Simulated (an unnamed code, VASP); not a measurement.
# Ge in VASP and in the unnamed code

```xyz
7
Lattice="3.1766 1.8340 4.0125 -3.1766 1.8340 4.0125 0.0000 -3.6680 4.0125" Properties=species:S:1:pos:R:3 pbc="T T T"
Ge    0.8755   -1.9631    5.4931
Ge    1.2623    1.7397    5.4931
Ge   -2.1378    0.2233    5.4931
Ge   -0.8755    1.9631    6.5444
Ge   -1.2623   -1.7397    6.5444
Ge    2.1378   -0.2233    6.5444
Ge    0.0000    0.0000    0.0000
```

Alike in both runs: task single point; functional PBE; k mesh 3 × 3 × 3; occupations gaussian, width 0.1 eV; no spin polarisation.

|  | VASP | unnamed code |
| --- | --- | --- |
| version | VASP 6.6.1 | unnamed code |
| potentials or method | VASP PAW PBE potentials, release 64 (Ge_d) | scalar-relativistic, plane waves, PAW |
| plane-wave cutoff (eV) | 520 | 420 |
| valence electrons in the cell | 98 | 98 |

```csv
,VASP,unnamed code,unnamed code less VASP
gap on the k mesh at the Fermi level (eV),none,none,-
pressure (GPa),18.5,18.5,+0.05
"traceless stress, the component that is largest in VASP (GPa)",-3.83,-3.84,-0.009
rms of the force components (eV/Å),0.768,0.766,-0.0020
```

Atom by atom the forces differ by 0.003 eV/Å (rms over components). A gap of «none» marks a metal or a gap that the smearing closes. With one functional, cell and mesh, what is left measures potentials, basis and numerics.

The k mesh is coarse, so the values compare programs but aren't converged.

Run times:

- unnamed code: 1.8 s of wall time on 1 thread of an Intel Xeon Platinum 8559C (Emerald Rapids), started by `dft run input.yaml --threads 1 --pin off --max-ram 2560MiB --backend cpu --events-out ev --progress --plain --runs-dir out`.

Each time is that of a single run on a host shared with other jobs, which can slow it. A time includes anything else that the run computed. The unnamed code was a development build. These times show the scale of the cost.
